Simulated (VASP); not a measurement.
Li2O: relaxation of cell and atoms with PBE+D3(BJ)

The system is Li2O.

```
O Li
1.0
     0.00000    2.32685    2.32685
     2.32685    0.00000    2.32685
     2.32685    2.32685    0.00000
O Li
1 2
Cartesian
  0.0000 0.0000 0.0000
  1.1634 1.1634 1.1634
  3.4903 3.4903 3.4903
```

- Program: VASP 6.6.1
- Task: relaxation of cell and atoms
- Functional: PBE
- Dispersion: D3(BJ)
- Potentials or basis: VASP PAW PBE potentials, release 64 (O, Li_sv)
- Cutoff: 750 eV
- k mesh: 10 × 10 × 10
- Occupations: fermi-dirac, width 0.05 eV
- Spin: no spin polarisation
- Dipole correction: no
- Further INCAR settings: ALGO = Normal; EDIFF = 1e-07; IBRION = 2; EDIFFG = -0.01; NSW = 60; ISIF = 3

```json
{"Relaxed volume": "7.73 Å³/atom", "Relaxed cell": "a = 3.201 Å, b = 3.201 Å, c = 3.201 Å, α = 60.00°, β = 60.00°, γ = 60.00°", "Space group after relaxing (to 0.05 Å)": "Fm-3m (No. 225)", "Energy gained by relaxing": "15.5 meV/atom", "Ionic steps": "3", "Pressure after relaxing": "-0.2 GPa", "Band gap on the k mesh": "5.10 eV, indirect (least direct gap 5.73 eV)", "Dispersion energy per atom": "-0.281 eV"}
```

The path:
| step | energy change (eV) | largest force (eV/Å) | pressure (GPa) | volume (Å³) |
| --- | --- | --- | --- | --- |
| 1 | 0.0000 | 0.0000 | -6.79 | 25.20 |
| 2 | -0.0393 | 0.0000 | -2.93 | 23.92 |
| 3 | -0.0466 | 0.0000 | -0.18 | 23.18 |

Final structure:
```
O Li
1.0
     0.00000    2.26313    2.26313
     2.26313    0.00000    2.26313
     2.26313    2.26313    0.00000
O Li
1 2
Direct
  0.00000 0.00000 0.00000
  0.25000 0.25000 0.25000
  0.75000 0.75000 0.75000
```

Levels at points of the mesh, in eV from the valence-band top:
| k point | band 2 | band 3 | band 4 | band 5 | band 6 | band 7 | band 8 | band 9 | band 10 |
| --- | --- | --- | --- | --- | --- | --- | --- | --- | --- |
| (0.00, 0.00, 0.00) | -42.47 | -15.55 | 0.00 | 0.00 | 0.00 | 5.73 | 12.29 | 12.29 | 12.29 |
| (0.50, 0.00, 0.00) | -42.65 | -15.32 | -2.92 | -0.48 | -0.48 | 9.62 | 10.44 | 12.41 | 12.41 |
| (0.50, 0.50, 0.00) | -42.58 | -15.27 | -1.65 | -1.49 | -1.49 | 5.10 | 14.13 | 14.13 | 15.53 |

Run time: 40 s on 1 thread of Intel Xeon 6975P-C, with other jobs on the host, peak memory 0.19 GiB.

A k mesh can miss the band edges. Expect the measured gap to be larger: semilocal functionals such as PBE lack the derivative discontinuity.
